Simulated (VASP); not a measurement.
A run of VASP 6.6.1 is set up as follows.

Contents of INCAR:

```
SYSTEM = TePb
ALGO     = Normal         ! electronic algorithm
EDIFF    = 1E-6           ! SCF threshold, eV
ENCUT    = 500            ! plane-wave cutoff, eV
GGA      = PE             ! functional
GGA_COMPAT= .False.      
ISIF     = 2              ! what is computed and relaxed
ISMEAR   = 0              ! smearing method
LASPH    = .True.         ! aspherical terms in the spheres
LCHARG   = .False.        ! write CHGCAR
LREAL    = .False.        ! projectors in reciprocal space
LWAVE    = .False.        ! write WAVECAR
NBANDS   = 28             ! bands
NELM     = 120            ! most SCF steps
PREC     = Accurate       ! precision mode
SIGMA    = 0.02           ! smearing width, eV
```

Contents of KPOINTS:

```
k-points
0
Gamma
  6 6 4
  0 0 0
```

POSCAR

```
TePb
1.0
    4.6456710862      0.0000000000      0.0000000000
    0.0000000000      4.6456710862      0.0000000000
    0.0000000000      0.0000000000      6.5699710143
Pb Te
2 2
Direct
    0.0000000000      0.0000000000      0.0000000000
    0.5000000000      0.5000000000      0.5000000000
    0.5000000000      0.5000000000      0.0000000000
    0.0000000000      0.0000000000      0.5000000000
```

Potentials or basis: VASP PAW PBE potentials, release 64 (Pb_d, Te).

Launch:

```sh
$ cat potpaw_PBE.64/Pb_d/POTCAR potpaw_PBE.64/Te/POTCAR > POTCAR
$ mpirun -np 1 vasp_std > vasp.out
```

Predict the band gap on the k mesh.

0.83 eV.

What does it give for the pressure?

-0.1 GPa.

Caveat: spin-orbit coupling is left out, which moves the levels of the heavy elements. A k mesh can miss the band edges.

Timing: the PBE single point behind this (4 atoms in its input) took 2.7 min of wall time on one MPI rank of Intel Xeon 8481C. The host was shared, so the time is rough.
